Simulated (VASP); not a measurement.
# Cu12CO in VASP: a series of runs

The runs below take Cu12CO through single point, with PBE+D3(BJ).

Program: VASP 6.6.1. These are calculated values, not measurements. Logs are shortened: lines on timing, memory, paths and dates and some standing lists are left out, and cuts for length are marked.

## (1) The cell of the first run

The cell holds a slab with vacuum, 14 atoms: a = 5.105 Å, b = 5.105 Å, c = 19.168 Å, α = 90.00°, β = 90.00°, γ = 60.00°.

## (2) Single point, PBE+D3(BJ)

Contents of INCAR:

```
PREC = Accurate ; ENCUT = 610
EDIFF = 1E-6 ; ISMEAR = -1
SIGMA = 0.05 ; LREAL = False
LASPH = True ; NELM = 120
ALGO = Normal ; ISIF = 2
LWAVE = False ; LCHARG = False
GGA = PE ; IVDW = 12
NBANDS = 132 ; GGA_COMPAT = False
NELMDL = -8
```

Contents of KPOINTS:

```
Automatic mesh
0
Gamma
  2 2 1
```

Contents of POSCAR:

```
Cu12CO
1.0
    5.1053110000      0.0000000000      0.0000000000
    2.5526550000      4.4213290000      0.0000000000
    0.0000000000      0.0000000000     19.1684690000
Cu C O
12 1 1
Direct
    0.1666599093      0.1666693431      0.0521690073
    0.6666686257      0.1666693431      0.0521690073
    0.1666700955      0.6666773723      0.0521690073
    0.6666592245      0.6666773723      0.0521690073
   -0.1816495303      0.3281592480      0.1581764303
    0.3453182101      0.3039357623      0.1588337598
   -0.2135533850      0.9057457611      0.2097507109
    0.3156288552      0.8316503929      0.1863529111
    0.0855364225     -0.1474895897      0.3078023602
    0.5317774370     -0.0268697489      0.3210532881
    0.0671321313      0.4157121083      0.2807788144
    0.5641808671      0.4177929306      0.2886563345
    0.6589919991      0.5390234475      0.3670402681
    0.6255783642      0.6563863490      0.4231584693
```

Potentials or basis: VASP PAW PBE potentials, release 64 (Cu_sv_GW, C, O).

Run with:

```bash
$ cat potpaw_PBE.64/Cu_sv_GW/POTCAR potpaw_PBE.64/C/POTCAR potpaw_PBE.64/O/POTCAR > POTCAR
$ mpirun -np 1 vasp_std > vasp.out
```

OUTCAR:

```text
PREC = Accurate
   ENCUT = 610
   EDIFF = 1E-6
   ISMEAR = -1
   LREAL = False
   LASPH = True
   NELM = 120
   ISIF = 2
   GGA = PE
   IVDW = 12
   NELMDL = -8
 IVDW          = 12

 ion  position               nearest neighbor table
   1  0.167  0.167  0.052-   6 2.48   5 2.55   3 2.55   2 2.55   4 2.55   4 2.55   2 2.55   3 2.55

   2  0.667  0.167  0.052-   5 2.46   6 2.49   1 2.55   4 2.55   3 2.55   4 2.55   3 2.55   1 2.55

   3  0.167  0.667  0.052-   1 2.55   4 2.55   2 2.55   2 2.55   4 2.55   1 2.55   6 2.60
   4  0.667  0.667  0.052-   5 2.53   3 2.55   1 2.55   2 2.55   2 2.55   1 2.55   3 2.55
   5  0.818  0.328  0.158-   7 2.45   2 2.46   6 2.48   4 2.53   1 2.55   8 2.59   8 2.62   6 2.63

   6  0.345  0.304  0.159-   7 2.36   1 2.48   5 2.48   2 2.49   8 2.55   3 2.60   5 2.63  11 2.65

   7  0.786  0.906  0.210-   9 2.35   6 2.36  10 2.43   5 2.45  11 2.57   8 2.57   8 2.65
   8  0.316  0.832  0.186-   6 2.55   7 2.57   9 2.59   5 2.59   5 2.62   7 2.65
   9  0.086  0.853  0.308-  11 2.34   7 2.35  12 2.37   8 2.59  10 2.59  10 2.65
  10  0.532  0.973  0.321-  13 2.16   7 2.43  12 2.44  11 2.44   9 2.59   9 2.65
  11  0.067  0.416  0.281-   9 2.34  10 2.44  12 2.55   7 2.57  12 2.57   6 2.65
  12  0.564  0.418  0.289-  13 1.78   9 2.37  10 2.44  11 2.55  11 2.57
  13  0.659  0.539  0.367-  14 1.20  12 1.78  10 2.16
  14  0.626  0.656  0.423-  13 1.20

  LATTYP: Found a hexagonal cell.
 ALAT       =     5.1053107325
 C/A-ratio  =     3.7546135788

  Lattice vectors:

 A1 = (  -2.5526550000,  -4.4213290000,   0.0000000000)
 A2 = (   5.1053110000,   0.0000000000,   0.0000000000)
 A3 = (   0.0000000000,   0.0000000000,  19.1684690000)

Analysis of symmetry for initial positions (statically):
=====================================================================
 Subroutine PRICEL returns:
 Original cell was already a primitive cell.

 Routine SETGRP: Setting up the symmetry group for a
 hexagonal supercell.

 Subroutine GETGRP returns: Found  1 space group operations
 (whereof  1 operations were pure point group operations)
 out of a pool of 24 trial point group operations.

The static configuration has the point symmetry C_1 .

Analysis of symmetry for dynamics (positions and initial velocities):
=====================================================================
 Subroutine PRICEL returns:
 Original cell was already a primitive cell.

 Routine SETGRP: Setting up the symmetry group for a
 hexagonal supercell.

 Subroutine GETGRP returns: Found  1 space group operations
 (whereof  1 operations were pure point group operations)
 out of a pool of 24 trial point group operations.

The dynamic configuration has the point symmetry C_1 .

 Subroutine INISYM returns: Found  1 space group operations
 (whereof  1 operations are pure point group operations),
 and found     1 'primitive' translations

----------------------------------------------------------------------------------------

                                     Primitive cell

  volume of cell :     432.6757

  direct lattice vectors                    reciprocal lattice vectors
     5.105311000  0.000000000  0.000000000     0.195874453 -0.113088147  0.000000000
     2.552655000  4.421329000  0.000000000     0.000000000  0.226176337  0.000000000
     0.000000000  0.000000000 19.168469000     0.000000000  0.000000000  0.052169007

  length of vectors
     5.105311000  5.105310732 19.168469000     0.226176326  0.226176337  0.052169007

  position of ions in fractional coordinates (direct lattice)
     0.166659909  0.166669343  0.052169007
     0.666668626  0.166669343  0.052169007
     0.166670096  0.666677372  0.052169007
     0.666659225  0.666677372  0.052169007
     0.818350470  0.328159248  0.158176430
     0.345318210  0.303935762  0.158833760
     0.786446615  0.905745761  0.209750711
     0.315628855  0.831650393  0.186352911
     0.085536422  0.852510410  0.307802360
     0.531777437  0.973130251  0.321053288
     0.067132131  0.415712108  0.280778814
     0.564180867  0.417792931  0.288656334
     0.658991999  0.539023447  0.367040268
     0.625578364  0.656386349  0.423158469

  ion indices of the primitive-cell ions
   primitive index   ion index
                 1           1
                 2           2
                 3           3
                 4           4
                 5           5
                 6           6
                 7           7
                 8           8
                 9           9
                10          10
                11          11
                12          12
                13          13
                14          14

----------------------------------------------------------------------------------------

 KPOINTS: Automatic mesh

Automatic generation of k-mesh.
 Grid dimensions read from file:
 generate k-points for:    2    2    1

 Generating k-lattice:

  Cartesian coordinates                     Fractional coordinates (reciprocal lattice)
     0.097937227 -0.056544073  0.000000000     0.500000000  0.000000000  0.000000000
     0.000000000  0.113088169  0.000000000     0.000000000  0.500000000  0.000000000
     0.000000000  0.000000000  0.052169007     0.000000000  0.000000000  1.000000000

  Length of vectors
     0.113088163  0.113088169  0.052169007

  Shift w.r.t. Gamma in fractional coordinates (k-lattice)
     0.000000000  0.000000000  0.000000000

 Subroutine IBZKPT returns following result:
 ===========================================

 Found      4 irreducible k-points:

 Following reciprocal coordinates:
            Coordinates               Weight
  0.000000  0.000000  0.000000      1.000000
  0.500000 -0.000000  0.000000      1.000000
  0.500000  0.500000  0.000000      1.000000
  0.000000  0.500000  0.000000      1.000000
   k-points           NKPTS =      4   k-points in BZ     NKDIM =      4   number of bands    NBANDS=    132
   number of dos      NEDOS =    301   number of ions     NIONS =     14
   total plane-waves  NPLWV = 282240
   dimension x,y,z NGX =    42 NGY =   42 NGZ =  160
   dimension x,y,z NGXF=    84 NGYF=   84 NGZF=  320
   ions per type =              12   1   1
   NGX,Y,Z   is equivalent  to a cutoff of  13.68, 13.68, 13.88 a.u.
   NGXF,Y,Z  is equivalent  to a cutoff of  27.35, 27.35, 27.75 a.u.
 SYSTEM =  unknown system
   PREC   = accura    normal or accurate (medium, high low for compatibility)
   ISTART =      0    job   : 0-new  1-cont  2-samecut
   ICHARG =      2    charge: 1-file 2-atom 10-const
   ISPIN  =      1    spin polarized calculation?
   LNONCOLLINEAR =      F non collinear calculations
   LSORBIT =      F    spin-orbit coupling
   LASPH  =      T    aspherical Exc in radial PAW
   ENCUT  =  610.0 eV  44.83 Ry    6.70 a.u.  10.28 10.28 38.60*2*pi/ulx,y,z
   NELM   =    120;   NELMIN=  2; NELMDL= -8     # of ELM steps
   EDIFF  = 0.1E-05   stopping-criterion for ELM
   LREAL  =      F    real-space projection
   EDIFFG = 0.1E-04   stopping-criterion for IOM
   NSW    =      0    number of steps for IOM
   IBRION =     -1    ionic relax: 0-MD 1-quasi-New 2-CG
   NFREE  =      0    steps in history (QN), initial steepest desc. (CG)
   ISIF   =      2    stress and relaxation
   ISYM   =      2    0-nonsym 1-usesym 2-fastsym
   POTIM  = 0.5000    time-step for ionic-motion
   TEBEG  =    0.0;   TEEND  =   0.0 temperature during run
   PSTRESS=    0.0 pullay stress
   NELECT =     238.0000    total number of electrons
   NUPDOWN=      -1.0000    fix difference up-down
   EMIN   =  10.00;   EMAX   =-10.00  energy-range for DOS
   EFERMI =   0.00;   METHOD = LEGACY
   ISMEAR =    -1;   SIGMA  =   0.05  broadening in eV -4-tet -1-fermi 0-gaus
   EFERMI_NEDOS =   21; number of points for ismear=-14 and -15
   IALGO  =     38    algorithm
   IMIX   =      4    mixing-type and parameters
     AMIX     =   0.40;   BMIX     =  1.00
     AMIX_MAG =   1.60;   BMIX_MAG =  1.00
  volume/ion in A,a.u.               =      30.91       208.56
  Fermi-wavevector in a.u.,A,eV,Ry     =   1.341363  2.534809 24.480347  1.799255
  Thomas-Fermi vector in A             =   2.469603
   LORBIT       =      0    0 simple, 1 ext, 2 COOP (PROOUT), +10 PAW based schemes
   GGA     = PE    functional components
   LHFCALC =     F    Hartree Fock is set to
   AEXX    =    0.0000 exact exchange contribution
   IVDW    =    12    specifies the selected vdW correction
   LEPSILON=     F    determine dielectric tensor
   LRPA    =     F    only Hartree local field effects (RPA)
 non-spin polarized calculation
  energy-cutoff  :      610.00
  volume of cell :      432.68
 maximum number of plane-waves:     14828
 NGX is ok and might be reduce to    42

 number of electron     237.9999998 magnetization

 Free energy of the ion-electron system (eV)
  ---------------------------------------------------
  ext. energy  EPLUGINS =         0.00000000
  ---------------------------------------------------
  free energy    TOTEN  =       -54.14394947 eV

  energy without entropy =      -54.06652512  energy(sigma->0) =      -54.10523730

 E-fermi :  -0.4476     XC(G=0):  -5.9371

 val. band max:       -0.4553873455   @ k =   0.5000   0.5000   0.0000
 cond. band min:      -0.4024549467   @ k =   0.0000   0.0000   0.0000
 fundamental gap:      0.0529323987
 Fermi energy:        -0.4475974548

 k-point     1 :       0.0000    0.0000    0.0000
  band No.  band energies     occupation
      1    -113.7993      2.00000
      2    -112.9777      2.00000
      3    -112.9605      2.00000
      4    -112.9118      2.00000
      5    -112.8801      2.00000
      6    -112.8792      2.00000
[... 525 lines left out ...]
    130       4.8606      0.00000
    131       5.3385      0.00000
 [bands above 131 left out]

------------------------ aborting loop because EDIFF is reached ----------------------------------------

 Edisp (eV)   -4.60886

 E8    (eV) :    -2.0230

  FORCE on cell =-STRESS in cart. coord.  units (eV):
  Direction    XX          YY          ZZ          XY          YZ          ZX
  --------------------------------------------------------------------------------------
  -------------------------------------------------------------------------------------
  Total     -14.50818   -13.81610    -7.75959     0.40991    -1.89879     1.34882
  in kB     -53.72310   -51.16035   -28.73341     1.51787    -7.03112     4.99461
  external pressure =      -44.54 kB  Pullay stress =        0.00 kB

 VOLUME and BASIS-vectors are now :
 -----------------------------------------------------------------------------
  energy-cutoff  :      610.00
  volume of cell :      432.68
      direct lattice vectors                 reciprocal lattice vectors
     5.105311000  0.000000000  0.000000000     0.195874453 -0.113088147  0.000000000
     2.552655000  4.421329000  0.000000000     0.000000000  0.226176337  0.000000000
     0.000000000  0.000000000 19.168469000     0.000000000  0.000000000  0.052169007

 POSITION                                       TOTAL-FORCE (eV/Angst)
 -----------------------------------------------------------------------------------
      1.27630      0.73690      1.00000        -0.049900     -0.200401      0.065112
      3.82900      0.73690      1.00000        -0.078701     -0.386144     -0.137452
      2.55270      2.94760      1.00000        -0.113146      0.219819      0.295477
      5.10530      2.94760      1.00000         0.109225      0.310191      0.269530
      5.01561      1.45090      3.03200         0.564549      0.587599      0.746921
      2.53880      1.34380      3.04460        -0.424932      0.793251      0.464201
      6.32711      4.00460      4.02060        -0.194805     -0.792200     -0.480803
      3.73430      3.67700      3.57210         0.127026     -0.166888      0.104909
      2.61286      3.76923      5.90010         0.432776      1.297830      0.162416
      5.19895      4.30253      6.15410        -0.218633     -0.389951     -0.427255
      1.40390      1.83800      5.38210        -0.671544     -0.550702     -0.504880
      3.94680      1.84720      5.53310        -0.088042     -0.985962     -1.451863
      4.74030      2.38320      7.03560         0.582407      1.148638      1.246925
      4.86930      2.90210      8.11130         0.023722     -0.885079     -0.353236
 -----------------------------------------------------------------------------------
    total drift:                                0.001134     -0.001959     -0.014871

  FREE ENERGIE OF THE ION-ELECTRON SYSTEM (eV)
  ---------------------------------------------------
  free  energy   TOTEN  =       -58.7528051210 eV

  energy  without entropy=      -58.6753807715  energy(sigma->0) =      -58.71409295
```

Wall time 33 min (1 thread of Intel Xeon Platinum 8259CL at 2.50GHz (Skylake/Cascade Lake), shared host); peak memory 0.71 GiB.

What came out:

| Property | Result |
| --- | --- |
| Free energy | -58.7528 eV |
| Largest force | 1.793 eV/Å |
| Band gap on the k mesh | zero (bands 119 and 120 overlap by 0.40 eV) |
| Dispersion energy per atom | -0.329 eV |

Forces in eV/Å, atoms in the order of the input:
```
Cu  -0.050 -0.200  0.065
Cu  -0.079 -0.386 -0.137
Cu  -0.113  0.220  0.295
Cu   0.109  0.310  0.270
Cu   0.565  0.588  0.747
Cu  -0.425  0.793  0.464
Cu  -0.195 -0.792 -0.481
Cu   0.127 -0.167  0.105
Cu   0.433  1.298  0.162
Cu  -0.219 -0.390 -0.427
Cu  -0.672 -0.551 -0.505
Cu  -0.088 -0.986 -1.452
C    0.582  1.149  1.247
O    0.024 -0.885 -0.353
```

Levels at points of the mesh, in eV from the Fermi level:
| k point | band 118 | band 119 | band 120 | band 121 | band 122 | band 123 |
| --- | --- | --- | --- | --- | --- | --- |
| (0.00, 0.00, 0.00) | 0.05 | 0.36 | 0.53 | 0.73 | 1.12 | 1.27 |
| (0.50, 0.00, 0.00) | -0.40 | -0.26 | -0.04 | 0.42 | 0.67 | 1.42 |
| (0.50, 0.50, 0.00) | -0.46 | -0.15 | -0.01 | 0.49 | 0.65 | 1.34 |
| (0.00, 0.50, 0.00) | -0.30 | -0.19 | -0.02 | 0.42 | 0.58 | 1.55 |

Caveat: the k points lie up to 0.71 Å⁻¹ apart; there is no dipole correction, which matters where the two faces differ. With open d or f shells a metallic result of PBE can be an artefact of self-interaction; +U or a hybrid may open a gap.

## (3) Single point, PBE+D3(BJ)

Contents of INCAR:

```
SYSTEM = Cu12CO
PREC = Accurate
ENCUT = 610
EDIFF = 1E-6
ISMEAR = -1
SIGMA = 0.05
LREAL = .FALSE.
LASPH = .TRUE.
NELM = 120
ALGO = Normal
ISIF = 2
LWAVE = .FALSE.
LCHARG = .FALSE.
GGA = PE
IVDW = 12
NBANDS = 132
GGA_COMPAT = .FALSE.
NELMDL = -8
```

Contents of KPOINTS:

```
Automatic mesh
0
G
  2 2 1
  0 0 0
```

Contents of POSCAR:

```
Cu12CO
1.0
    5.1053110000      0.0000000000      0.0000000000
    2.5526550000      4.4213290000      0.0000000000
    0.0000000000      0.0000000000     19.1684690000
Cu C O
12 1 1
Direct
    0.1666599093      0.1666693431      0.0521690073
    0.6666686257      0.1666693431      0.0521690073
    0.1666700955      0.6666773723      0.0521690073
    0.6666592245      0.6666773723      0.0521690073
   -0.1810416670      0.3263950726      0.1627464353
    0.3230744094      0.3548480559      0.1547280589
   -0.2102776993      0.8852089496      0.1823358976
    0.3071727462      0.8692861355      0.1660539504
    0.0184119811      0.0005880585      0.2843315238
    0.5612589212     -0.0557072319      0.3150382015
    0.0301342424      0.4855553613      0.2890789035
    0.5139054597      0.4821853339      0.2714249114
    0.6229001661      0.5484097655      0.3689757382
    0.6814582625      0.5363998020      0.4278849813
```

Potentials or basis: VASP PAW PBE potentials, release 64 (Cu_sv_GW, C, O).

Run with:

```bash
$ cat potpaw_PBE.64/Cu_sv_GW/POTCAR potpaw_PBE.64/C/POTCAR potpaw_PBE.64/O/POTCAR > POTCAR
$ mpirun -np 1 vasp_std > vasp.out
```

It took 31 min on 1 thread of Intel Xeon Platinum 8559C (Emerald Rapids), shared host; peak memory 0.69 GiB.

The run converged. Its results:

```yaml
Free_energy: -59.3365 eV
Largest_force: 2.514 eV/Å
Band_gap_on_the_k_mesh: zero (bands 119 and 120 overlap by 0.14 eV)
Dispersion_energy_per_atom: -0.335 eV
```

Forces on the atoms (eV/Å):
```
Cu  -0.087  0.018  0.043
Cu   0.010 -0.295  0.014
Cu  -0.219  0.419 -0.143
Cu   0.192  0.216  0.410
Cu   0.702  1.070  0.162
Cu  -0.430  0.398  1.139
Cu  -0.256 -1.109  0.276
Cu   0.178 -0.758  0.318
Cu   0.100 -0.208 -0.440
Cu  -0.497  0.513 -0.773
Cu   0.193 -0.413 -0.846
Cu  -0.044 -0.024  0.728
C    0.268  0.491 -2.451
O   -0.111 -0.321  1.563
```

Levels at points of the mesh, in eV from the Fermi level:
| k point | band 116 | band 117 | band 118 | band 119 | band 120 | band 121 | band 122 | band 123 |
| --- | --- | --- | --- | --- | --- | --- | --- | --- |
| (0.00, 0.00, 0.00) | -1.02 | -0.12 | -0.02 | 0.10 | 0.44 | 0.71 | 0.88 | 1.15 |
| (0.50, 0.00, 0.00) | -1.59 | -1.11 | -0.33 | -0.17 | 0.00 | 0.36 | 0.56 | 1.44 |
| (0.50, 0.50, 0.00) | -1.58 | -1.15 | -0.32 | -0.11 | 0.00 | 0.46 | 0.66 | 1.53 |
| (0.00, 0.50, 0.00) | -1.60 | -1.18 | -0.35 | -0.07 | -0.04 | 0.43 | 0.66 | 1.62 |

Caveat: the k points lie up to 0.71 Å⁻¹ apart; there is no dipole correction, which matters where the two faces differ. With open d or f shells a metallic result of PBE can be an artefact of self-interaction; +U or a hybrid may open a gap.

The gap in the log of VASP goes by the Fermi energy; the results here count the filled bands.